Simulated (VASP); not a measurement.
# Si4Sn (I4/m) in VASP: single point with PBE

Aim: the single point of Si4Sn with PBE.

Everything below comes from runs of VASP 6.6.1. Logs are shortened: lines on timing, memory, paths and dates and some standing lists are left out, and cuts for length are marked.

## Step 1: The cell of the first run

It takes space group I4/m (No. 87, tetragonal). The conventional cell has a = 7.322 Å, b = 7.322 Å, c = 3.333 Å, α = 90.00°, β = 90.00°, γ = 90.00°. Si (site symmetry m) has 9 Si at 2.58 to 3.33 Å and 3 Sn at 2.92 to 3.25 Å within 3.4 Å. Within 3.8 Å of Sn (site symmetry 4/m) lie 12 Si at 2.92 to 3.25 Å and 2 Sn at 3.33 Å.

## Step 2: Single point, PBE

File INCAR:

```
SYSTEM = Si4Sn
PREC = Accurate ; ENCUT = 500
EDIFF = 1E-6 ; ISMEAR = 0
SIGMA = 0.2 ; LREAL = .FALSE.
LASPH = .TRUE. ; NELM = 120
ALGO = Normal ; ISIF = 2
LWAVE = .FALSE. ; LCHARG = .FALSE.
GGA = PE ; NBANDS = 23
GGA_COMPAT = .FALSE.
```

File KPOINTS:

```
Automatic mesh
0
G
  5 5 5
  0 0 0
```

File POSCAR:

```
Si4Sn
1.0
   -3.6610126386      3.6610126386      1.6663564016
    3.6610126386     -3.6610126386      1.6663564016
    3.6610126386      3.6610126386     -1.6663564016
Si Sn
4 1
Direct
    0.6275614831      0.1414800013      0.7690414844
    0.3724385169      0.8585199987      0.2309585156
    0.8585199987      0.6275614831      0.4860814818
    0.1414800013      0.3724385169      0.5139185182
    0.0000000000      0.0000000000      0.0000000000
```

Potentials or basis: VASP PAW PBE potentials, release 64 (Si, Sn_d).

Launch:

```
cat potpaw_PBE.64/Si/POTCAR potpaw_PBE.64/Sn_d/POTCAR > POTCAR
mpirun -np 1 vasp_std > vasp.out
```

OUTCAR:

```text
SYSTEM = Si4Sn
   PREC = Accurate
   ENCUT = 500
   EDIFF = 1E-6
   ISMEAR = 0
   LREAL = .FALSE.
   LASPH = .TRUE.
   NELM = 120
   ISIF = 2
   GGA = PE

 ion  position               nearest neighbor table
   1  0.628  0.141  0.769-   3 2.58   4 2.58   3 2.58   4 2.58   2 2.79   5 2.92   2 2.92   2 2.92
                             5 3.25   5 3.25
   2  0.372  0.859  0.231-   4 2.58   3 2.58   4 2.58   3 2.58   1 2.79   5 2.92   1 2.92   1 2.92
                             5 3.25   5 3.25
   3  0.859  0.628  0.486-   1 2.58   2 2.58   1 2.58   2 2.58   4 2.79   5 2.92   4 2.92   4 2.92
                             5 3.25   5 3.25
   4  0.141  0.372  0.514-   2 2.58   1 2.58   2 2.58   1 2.58   3 2.79   5 2.92   3 2.92   3 2.92
                             5 3.25   5 3.25
   5  0.000  0.000  0.000-   4 2.92   3 2.92   2 2.92   1 2.92   3 3.25   4 3.25   3 3.25   4 3.25
                             1 3.25   2 3.25   2 3.25   1 3.25

  LATTYP: Found a body centered tetragonal cell.
 ALAT       =     7.3220252772
 C/A-ratio  =     0.4551627012

  Lattice vectors:

 A1 = (  -3.6610126386,   3.6610126386,   1.6663564016)
 A2 = (   3.6610126386,  -3.6610126386,   1.6663564016)
 A3 = (   3.6610126386,   3.6610126386,  -1.6663564016)

Analysis of symmetry for initial positions (statically):
=====================================================================
 Subroutine PRICEL returns:
 Original cell was already a primitive cell.

 Routine SETGRP: Setting up the symmetry group for a
 body centered tetragonal supercell.

 Subroutine GETGRP returns: Found  8 space group operations
 (whereof  8 operations were pure point group operations)
 out of a pool of 16 trial point group operations.

The static configuration has the point symmetry C_4h.

Analysis of symmetry for dynamics (positions and initial velocities):
=====================================================================
 Subroutine PRICEL returns:
 Original cell was already a primitive cell.

 Routine SETGRP: Setting up the symmetry group for a
 body centered tetragonal supercell.

 Subroutine GETGRP returns: Found  8 space group operations
 (whereof  8 operations were pure point group operations)
 out of a pool of 16 trial point group operations.

The dynamic configuration has the point symmetry C_4h.

 Subroutine INISYM returns: Found  8 space group operations
 (whereof  8 operations are pure point group operations),
 and found     1 'primitive' translations

----------------------------------------------------------------------------------------
[... 97 lines left out ...]
   EDIFFG = 0.1E-04   stopping-criterion for IOM
   NSW    =      0    number of steps for IOM
   IBRION =     -1    ionic relax: 0-MD 1-quasi-New 2-CG
   NFREE  =      0    steps in history (QN), initial steepest desc. (CG)
   ISIF   =      2    stress and relaxation
   ISYM   =      2    0-nonsym 1-usesym 2-fastsym
   POTIM  = 0.5000    time-step for ionic-motion
   TEBEG  =    0.0;   TEEND  =   0.0 temperature during run
   PSTRESS=    0.0 pullay stress
   NELECT =      30.0000    total number of electrons
   NUPDOWN=      -1.0000    fix difference up-down
   EMIN   =  10.00;   EMAX   =-10.00  energy-range for DOS
   EFERMI =   0.00;   METHOD = LEGACY
   ISMEAR =     0;   SIGMA  =   0.20  broadening in eV -4-tet -1-fermi 0-gaus
   EFERMI_NEDOS =   21; number of points for ismear=-14 and -15
   IALGO  =     38    algorithm
   IMIX   =      4    mixing-type and parameters
     AMIX     =   0.40;   BMIX     =  1.00
     AMIX_MAG =   1.60;   BMIX_MAG =  1.00
  volume/ion in A,a.u.               =      17.87       120.57
  Fermi-wavevector in a.u.,A,eV,Ry     =   1.137903  2.150324 17.617131  1.294823
  Thomas-Fermi vector in A             =   2.274607
   LORBIT       =      0    0 simple, 1 ext, 2 COOP (PROOUT), +10 PAW based schemes
   GGA     = PE    functional components
   LHFCALC =     F    Hartree Fock is set to
   AEXX    =    0.0000 exact exchange contribution
   IVDW    =     0    specifies the selected vdW correction
   LEPSILON=     F    determine dielectric tensor
   LRPA    =     F    only Hartree local field effects (RPA)
 non-spin polarized calculation
 Gauss-broadening in eV      SIGMA  =   0.20
  energy-cutoff  :      500.00
  volume of cell :       89.34
 maximum number of plane-waves:      2284
   NGX = 19   NGY = 19   NGZ = 19

 number of electron      29.9999991 magnetization

 Free energy of the ion-electron system (eV)
  ---------------------------------------------------
  ext. energy  EPLUGINS =         0.00000000
  ---------------------------------------------------
  free energy    TOTEN  =       -23.23915942 eV

  energy without entropy =      -23.19441122  energy(sigma->0) =      -23.21678532

 E-fermi :   8.8159     XC(G=0): -10.7233

 val. band max:        8.8018847386   @ k =   0.4000   0.2000  -0.0000
 cond. band min:       8.8871922453   @ k =   0.2000   0.2000   0.2000
 fundamental gap:      0.0853075067
 Fermi energy:         8.8158558588

 k-point     1 :       0.0000    0.0000    0.0000
  band No.  band energies     occupation
      1     -12.8341      2.00000
      2     -12.7888      2.00000
      3     -12.7666      2.00000
      4     -12.7173      2.00000
      5     -12.7173      2.00000
      6      -4.5120      2.00000
[... 535 lines left out ...]
     22      11.8609      0.00000
     23      14.0336      0.00000

------------------------ aborting loop because EDIFF is reached ----------------------------------------

  FORCE on cell =-STRESS in cart. coord.  units (eV):
  Direction    XX          YY          ZZ          XY          YZ          ZX
  --------------------------------------------------------------------------------------
  -------------------------------------------------------------------------------------
  Total        0.0257228      0.0257228      0.0482465     -0.0000000     -0.0000000      0.0000000
  in kB        0.4613166      0.4613166      0.8652583     -0.0000004     -0.0000000      0.0000000
  external PRESSURE =       0.5959638 kB  Pullay stress =       0.0000000 kB

 VOLUME and BASIS-vectors are now :
 -----------------------------------------------------------------------------
  energy-cutoff  :      500.00
  volume of cell :       89.34
      direct lattice vectors                 reciprocal lattice vectors
    -3.661012639  3.661012639  1.666356402     0.000000000  0.136574235  0.300055858
     3.661012639 -3.661012639  1.666356402     0.136574235  0.000000000  0.300055858
     3.661012639  3.661012639 -1.666356402     0.136574235  0.136574235  0.000000000

 POSITION                                       TOTAL-FORCE (eV/Angst)
 -----------------------------------------------------------------------------------
      1.03592      4.59502      0.00000        -0.005642     -0.002311     -0.000000
      2.62509     -0.93401      1.66636         0.005642      0.002311      0.000000
      0.93401      2.62509      1.66636        -0.002311      0.005642      0.000000
      2.72700      1.03592      0.00000         0.002311     -0.005642     -0.000000
      0.00000      0.00000      0.00000         0.000000      0.000000     -0.000000
 -----------------------------------------------------------------------------------
    total drift:                                0.000000     -0.000000      0.000000

  FREE ENERGIE OF THE ION-ELECTRON SYSTEM (eV)
  ---------------------------------------------------
  free  energy   TOTEN  =       -23.2391594206 eV

  energy  without entropy=      -23.1944112176  energy(sigma->0) =      -23.21678532
```

stdout:

```text
POSCAR found type information on POSCAR SiSn
 POSCAR found :  2 types and       5 ions
 scaLAPACK will be used
 LDA part: xc-table for (Slater+PW92), standard interpolation
 POSCAR, INCAR and KPOINTS ok, starting setup
 FFT: planning ... GRIDC
 FFT: planning ... GRID_SOFT
 FFT: planning ... GRID
 WAVECAR not read
 entering main loop
```

It took 82 s on 1 thread of Intel Xeon 8481C, shared host; peak memory 0.24 GiB.

Results:

| Property | Result |
| --- | --- |
| Free energy | -23.2392 eV |
| Pressure | 0.1 GPa |
| Largest force | 0.006 eV/Å |
| Band gap on the k mesh | zero (bands 15 and 16 overlap by 2.94 eV) |

Forces on the atoms (eV/Å):
```
Si  -0.006 -0.002  0.000
Si   0.006  0.002  0.000
Si  -0.002  0.006  0.000
Si   0.002 -0.006  0.000
Sn   0.000  0.000  0.000
```

Caveat: the k points lie up to 0.41 Å⁻¹ apart, too coarse for converged energies and pressures of a metal; spin-orbit coupling is left out, which moves the levels of the heavy elements.

The gap in the log of VASP goes by the Fermi energy; the results here count the filled bands.